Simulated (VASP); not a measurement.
# In (Fmmm) in VASP: relaxation of cell and atoms with PBEsol

Aim: the relaxation of cell and atoms of In with PBEsol.

All numbers are computed with VASP 6.6.1; they aren't measurements. Logs are shortened: lines on timing, memory, paths and dates and some standing lists are left out, and cuts for length are marked.

## 1. The cell of the first run

Symmetry: Fmmm, No. 69, orthorhombic system. Conventional cell: a = 4.230 Å, b = 4.677 Å, c = 5.165 Å, α = 90.00°, β = 90.00°, γ = 90.00°. Within 4.3 Å of In (site symmetry mmm) lie 14 In at 3.15 to 4.23 Å.

## 2. Relaxation of cell and atoms, PBEsol

INCAR

```
SYSTEM = In
PREC = Accurate ; ENCUT = 600
EDIFF = 1E-7 ; ISMEAR = 0
SIGMA = 0.1 ; LREAL = .False.
LASPH = .True. ; NELM = 100
ALGO = Normal ; ISIF = 3
LWAVE = .False. ; LCHARG = .False.
GGA = PS ; IBRION = 2
NSW = 100 ; EDIFFG = -0.01
```

KPOINTS

```
Automatic mesh
0
Gamma
  20 20 20
  0 0 0
```

POSCAR

```
In
1.0
    0.0000000000      2.3384047079      2.5826039579
    2.1149077565      0.0000000000      2.5826039579
    2.1149077565      2.3384047079      0.0000000000
In
1
Direct
    0.0000000000      0.0000000000      0.0000000000
```

Potentials or basis: VASP PAW PBE potentials, release 64 (In_d).

Launch:

```sh
$ cat potpaw_PBE.64/In_d/POTCAR > POTCAR
$ mpirun -np 1 vasp_std > vasp.out
```

OUTCAR:

```text
SYSTEM = In
   PREC = Accurate
   ENCUT = 600
   EDIFF = 1E-7
   ISMEAR = 0
   LREAL = .False.
   LASPH = .True.
   NELM = 100
   ISIF = 3
   GGA = PS
   IBRION = 2
   NSW = 100
   EDIFFG = -0.01

 ion  position               nearest neighbor table
   1  0.000  0.000  0.000-

  LATTYP: Found a face centered orthorhombic cell.
 ALAT       =     4.2298155130
 B/A-ratio  =     1.1056769264
 C/A-ratio  =     1.2211426006

  Lattice vectors:

 A1 = (   0.0000000000,   2.3384047079,   2.5826039579)
 A2 = (   2.1149077565,   0.0000000000,   2.5826039579)
 A3 = (   2.1149077565,   2.3384047079,   0.0000000000)

Analysis of symmetry for initial positions (statically):
=====================================================================
 Subroutine PRICEL returns:
 Original cell was already a primitive cell.

 Routine SETGRP: Setting up the symmetry group for a
 face centered orthorhombic supercell.

 Subroutine GETGRP returns: Found  8 space group operations
 (whereof  8 operations were pure point group operations)
 out of a pool of  8 trial point group operations.

The static configuration has the point symmetry D_2h.

Analysis of symmetry for dynamics (positions and initial velocities):
=====================================================================
 Subroutine PRICEL returns:
 Original cell was already a primitive cell.

 Routine SETGRP: Setting up the symmetry group for a
 face centered orthorhombic supercell.

 Subroutine GETGRP returns: Found  8 space group operations
 (whereof  8 operations were pure point group operations)
 out of a pool of  8 trial point group operations.

The dynamic configuration has the point symmetry D_2h.

 Subroutine INISYM returns: Found  8 space group operations
 (whereof  8 operations are pure point group operations),
 and found     1 'primitive' translations

----------------------------------------------------------------------------------------

                                     Primitive cell

  volume of cell :      25.5446

  direct lattice vectors                    reciprocal lattice vectors
     0.000000000  2.338404708  2.582603958    -0.236416930  0.213820986  0.193603049
     2.114907757  0.000000000  2.582603958     0.236416930 -0.213820986  0.193603049
     2.114907757  2.338404708  0.000000000     0.236416930  0.213820986 -0.193603049

  length of vectors
     3.483960359  3.338065012  3.152930604     0.372953777  0.372953777  0.372953777

  position of ions in fractional coordinates (direct lattice)
     0.000000000  0.000000000  0.000000000

  ion indices of the primitive-cell ions
   primitive index   ion index
                 1           1

----------------------------------------------------------------------------------------

 KPOINTS: Automatic mesh

Automatic generation of k-mesh.
 Grid dimensions read from file:
 generate k-points for:   20   20   20

 Generating k-lattice:

  Cartesian coordinates                     Fractional coordinates (reciprocal lattice)
    -0.011820847  0.010691049  0.009680152     0.050000000  0.000000000 -0.000000000
     0.011820847 -0.010691049  0.009680152     0.000000000  0.050000000  0.000000000
     0.011820847  0.010691049 -0.009680152    -0.000000000 -0.000000000  0.050000000

  Length of vectors
     0.018647689  0.018647689  0.018647689

  Shift w.r.t. Gamma in fractional coordinates (k-lattice)
     0.000000000  0.000000000  0.000000000

 Subroutine IBZKPT returns following result:
 ===========================================

 Found   1166 irreducible k-points:

 Following reciprocal coordinates:
            Coordinates               Weight
  0.000000  0.000000  0.000000      1.000000
  0.050000  0.000000 -0.000000      8.000000
  0.100000  0.000000  0.000000      8.000000
  0.150000  0.000000 -0.000000      8.000000
  0.200000  0.000000  0.000000      8.000000
  0.250000  0.000000  0.000000      8.000000
[... 16 lines left out ...]
 -0.400000  0.050000  0.000000      8.000000
 -0.350000  0.050000  0.000000      8.000000
 [... further k-points ...]
   k-points           NKPTS =   1166   k-points in BZ     NKDIM =   1166   number of bands    NBANDS=     10
   number of dos      NEDOS =    301   number of ions     NIONS =      1
   total plane-waves  NPLWV =  21952
   dimension x,y,z NGX =    28 NGY =   28 NGZ =   28
   dimension x,y,z NGXF=    56 NGYF=   56 NGZF=   56
   ions per type =               1
   NGX,Y,Z   is equivalent  to a cutoff of  13.36, 13.94, 14.76 a.u.
   NGXF,Y,Z  is equivalent  to a cutoff of  26.72, 27.89, 29.53 a.u.
 SYSTEM =  In
   PREC   = accura    normal or accurate (medium, high low for compatibility)
   ISTART =      0    job   : 0-new  1-cont  2-samecut
   ICHARG =      2    charge: 1-file 2-atom 10-const
   ISPIN  =      1    spin polarized calculation?
   LNONCOLLINEAR =      F non collinear calculations
   LSORBIT =      F    spin-orbit coupling
   LASPH  =      T    aspherical Exc in radial PAW
   ENCUT  =  600.0 eV  44.10 Ry    6.64 a.u.   6.96  6.67  6.30*2*pi/ulx,y,z
   NELM   =    100;   NELMIN=  2; NELMDL= -5     # of ELM steps
   EDIFF  = 0.1E-06   stopping-criterion for ELM
   LREAL  =      F    real-space projection
   EDIFFG = -.1E-01   stopping-criterion for IOM
   NSW    =    100    number of steps for IOM
   IBRION =      2    ionic relax: 0-MD 1-quasi-New 2-CG
   NFREE  =      1    steps in history (QN), initial steepest desc. (CG)
   ISIF   =      3    stress and relaxation
   ISYM   =      2    0-nonsym 1-usesym 2-fastsym
   POTIM  = 0.5000    time-step for ionic-motion
   TEBEG  =    0.0;   TEEND  =   0.0 temperature during run
   PSTRESS=    0.0 pullay stress
   NELECT =      13.0000    total number of electrons
   NUPDOWN=      -1.0000    fix difference up-down
   EMIN   =  10.00;   EMAX   =-10.00  energy-range for DOS
   EFERMI =   0.00;   METHOD = LEGACY
   ISMEAR =     0;   SIGMA  =   0.10  broadening in eV -4-tet -1-fermi 0-gaus
   EFERMI_NEDOS =   21; number of points for ismear=-14 and -15
   IALGO  =     38    algorithm
   IMIX   =      4    mixing-type and parameters
     AMIX     =   0.40;   BMIX     =  1.00
     AMIX_MAG =   1.60;   BMIX_MAG =  1.00
  volume/ion in A,a.u.               =      25.54       172.38
  Fermi-wavevector in a.u.,A,eV,Ry     =   1.307042  2.469952 23.243643  1.708360
  Thomas-Fermi vector in A             =   2.437804
   LORBIT       =      0    0 simple, 1 ext, 2 COOP (PROOUT), +10 PAW based schemes
   GGA     = PS    functional components
   LHFCALC =     F    Hartree Fock is set to
   AEXX    =    0.0000 exact exchange contribution
   IVDW    =     0    specifies the selected vdW correction
   LEPSILON=     F    determine dielectric tensor
   LRPA    =     F    only Hartree local field effects (RPA)
 conjugate gradient relaxation of ions
 non-spin polarized calculation
 Gauss-broadening in eV      SIGMA  =   0.10
  energy-cutoff  :      600.00
  volume of cell :       25.54
 maximum number of plane-waves:       882
   NGX = 13   NGY = 13   NGZ = 13

--------------------------------------- Ionic step        1  -------------------------------------------

 number of electron      13.0000000 magnetization

 Free energy of the ion-electron system (eV)
  ---------------------------------------------------
  ext. energy  EPLUGINS =         0.00000000
  ---------------------------------------------------
  free energy    TOTEN  =        -2.97905460 eV

  energy without entropy =       -2.97691807  energy(sigma->0) =       -2.97798634

------------------------ aborting loop because EDIFF is reached ----------------------------------------

  FORCE on cell =-STRESS in cart. coord.  units (eV):
  Direction    XX          YY          ZZ          XY          YZ          ZX
  --------------------------------------------------------------------------------------
  -------------------------------------------------------------------------------------
  Total        0.1280254      0.0056874     -0.0762333     -0.0000000      0.0000000      0.0000000
  in kB        8.0298580      0.3567181     -4.7814126     -0.0000000      0.0000000      0.0000000
  external PRESSURE =       1.2017212 kB  Pullay stress =       0.0000000 kB
[... 86 lines left out ...]
  FREE ENERGIE OF THE ION-ELECTRON SYSTEM (eV)
  ---------------------------------------------------
  free  energy   TOTEN  =        -2.9822944104 eV

  energy  without entropy=       -2.9803102166  energy(sigma->0) =       -2.98130231

[... ionic steps 4 to 16 ...]

--------------------------------------- Ionic step       17  -------------------------------------------

 number of electron      13.0000003 magnetization

------------------------ aborting loop because EDIFF is reached ----------------------------------------

  FORCE on cell =-STRESS in cart. coord.  units (eV):
  Direction    XX          YY          ZZ          XY          YZ          ZX
  --------------------------------------------------------------------------------------
  -------------------------------------------------------------------------------------
  Total        0.0005019      0.0109257     -0.0075616      0.0000000      0.0000000      0.0000000
  in kB        0.0314752      0.6851476     -0.4741867      0.0000000      0.0000000      0.0000000
  external PRESSURE =       0.0808120 kB  Pullay stress =       0.0000000 kB
[... 55 lines left out ...]
  energy  without entropy=       -2.9834006628  energy(sigma->0) =       -2.98440452

--------------------------------------- Ionic step       19  -------------------------------------------

 number of electron      13.0000003 magnetization

 Free energy of the ion-electron system (eV)
  ---------------------------------------------------
  ext. energy  EPLUGINS =         0.00000000
  ---------------------------------------------------
  free energy    TOTEN  =        -2.98541344 eV

  energy without entropy =       -2.98340886  energy(sigma->0) =       -2.98441115

 E-fermi :   7.6337     XC(G=0): -10.5186

 val. band max:        7.6277391369   @ k =   0.3000  -0.2500   0.1000
 cond. band min:       7.6381015294   @ k =   0.4000  -0.3000   0.1500
 fundamental gap:      0.0103623925
 Fermi energy:         7.6337316354

 k-point     1 :       0.0000    0.0000    0.0000
  band No.  band energies     occupation
      1      -7.0209      2.00000
      2      -6.9353      2.00000
      3      -6.8794      2.00000
      4      -6.8259      2.00000
      5      -6.7043      2.00000
      6      -2.1051      2.00000
      7      18.3082      0.00000
      8      18.4242      0.00000
      9      18.5484      0.00000
     10      19.2818      0.00000
[... 287 lines left out ...]
 k-point    24 :      -0.3500    0.0500    0.0000
  band No.  band energies     occupation
      1      -7.0036      2.00000
      2      -6.9748      2.00000
      3      -6.8661      2.00000
      4      -6.6660      2.00000
      5      -6.6184      2.00000
      6       1.0894      2.00000
      7       7.1793      2.00000
      8      14.6483      0.00000
      9      17.2909      0.00000
     10      19.2912      0.00000

 [... further k-points ...]

------------------------ aborting loop because EDIFF is reached ----------------------------------------

  FORCE on cell =-STRESS in cart. coord.  units (eV):
  Direction    XX          YY          ZZ          XY          YZ          ZX
  --------------------------------------------------------------------------------------
  -------------------------------------------------------------------------------------
  Total        0.0032123      0.0002318     -0.0052160      0.0000000      0.0000000      0.0000000
  in kB        0.2014255      0.0145377     -0.3270681      0.0000000      0.0000000      0.0000000
  external PRESSURE =      -0.0370350 kB  Pullay stress =       0.0000000 kB
[... 16 lines left out ...]
  FREE ENERGIE OF THE ION-ELECTRON SYSTEM (eV)
  ---------------------------------------------------
  free  energy   TOTEN  =        -2.9854134440 eV

  energy  without entropy=       -2.9834088558  energy(sigma->0) =       -2.98441115

 reached required accuracy - stopping structural energy minimisation
```

Wall time 28 min (1 thread of AMD EPYC 9R45 (Zen 5), shared host); peak memory 0.48 GiB.

What came out:

| Quantity | Value |
| --- | --- |
| Free energy | -2.9854 eV |
| Relaxed volume | 25.55 Å³/atom |
| Relaxed cell | a = 3.387 Å, b = 3.318 Å, c = 3.226 Å, α = 62.33°, β = 60.17°, γ = 57.51° |
| Space group after relaxing (to 0.1 Å) | Fmmm (No. 69) |
| Energy gained by relaxing | 6.4 meV/atom |
| Ionic steps | 19 |
| Pressure after relaxing | 0.0 GPa |
| Band gap on the k mesh | zero (an odd number of electrons rules out a gap without spin polarisation) |

The path:
| step | energy change (eV) | largest force (eV/Å) | pressure (GPa) | volume (Å³) |
| --- | --- | --- | --- | --- |
| 1 | 0.0000 | 0.0000 | 0.12 | 25.54 |
| 2 | -0.0010 | 0.0000 | -0.01 | 25.61 |
| 3 | -0.0032 | 0.0000 | -0.36 | 25.82 |
| 4 | -0.0041 | 0.0000 | -1.06 | 26.20 |
| 5 | -0.0044 | 0.0000 | -0.82 | 26.05 |
| 6 | -0.0051 | 0.0000 | -0.69 | 25.97 |
| 7 | -0.0062 | 0.0000 | -0.28 | 25.72 |
| 8 | -0.0062 | 0.0000 | -0.15 | 25.66 |
| 9 | -0.0062 | 0.0000 | -0.18 | 25.67 |
| 10 | -0.0063 | 0.0000 | -0.12 | 25.64 |
| 11 | -0.0063 | 0.0000 | -0.03 | 25.58 |
| 12 | -0.0063 | 0.0000 | 0.12 | 25.48 |
| 13 | -0.0063 | 0.0000 | -0.01 | 25.55 |
| 14 | -0.0063 | 0.0000 | 0.04 | 25.53 |
| 15 | -0.0063 | 0.0000 | 0.03 | 25.54 |
| 16 | -0.0063 | 0.0000 | 0.02 | 25.54 |
| 17 | -0.0063 | 0.0000 | 0.01 | 25.55 |
| 18 | -0.0064 | 0.0000 | -0.03 | 25.57 |
| 19 | -0.0064 | 0.0000 | 0.00 | 25.55 |

Final structure:
```cif
data_structure
_symmetry_space_group_name_H-M 'P 1'
_symmetry_Int_Tables_number 1
_cell_length_a 3.3874
_cell_length_b 3.3181
_cell_length_c 3.2263
_cell_angle_alpha 62.326
_cell_angle_beta 60.166
_cell_angle_gamma 57.508
_cell_volume 25.55
loop_
_atom_site_label
_atom_site_type_symbol
_atom_site_fract_x
_atom_site_fract_y
_atom_site_fract_z
_atom_site_occupancy
In1 In 0.00000 0.00000 0.00000 1
```

Caveat: the PAW data sets were made with another functional, which shifts forces and pressure a little; spin-orbit coupling is left out, which moves the levels of the heavy elements.
